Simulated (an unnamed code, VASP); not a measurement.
# Two plane-wave programs on GdN

```
Gd N
1.0
     0.00000    2.52458    2.52458
     2.52458    0.00000    2.52458
     2.52458    2.52458    0.00000
Gd N
1 1
Direct
  0.00000 0.00000 0.00000
  0.50000 0.50000 0.50000
```

Change from the starting cell: volume scaled by 1.04, PAW files.

Alike in both runs: task electric field gradients; functional PBE; k mesh 15 × 15 × 15; occupations fermi-dirac, width 0.05 eV; collinear spin.

```csv
,VASP,unnamed code
version,VASP 6.6.1,unnamed code
potentials or method,"VASP PAW PBE potentials, release 64 (Gd, N)","PAW with the unnamed code's default frozen-core files, scalar-relativistic"
plane-wave cutoff (eV),520,420
valence electrons in the cell,23,23
```

|  | VASP | unnamed code | unnamed code less VASP |
| --- | --- | --- | --- |
| pressure (GPa) | -5.3 | -5.3 | -0.04 |
| net moment per atom (μB) | 3.50 | 3.50 | 0.000 |
| size of the moment on the site where the two differ most (μB) | 6.80 | 6.88 | +0.072 |

Site moments also hang on the region over which each program counts them.

Neither program's run includes spin-orbit coupling.
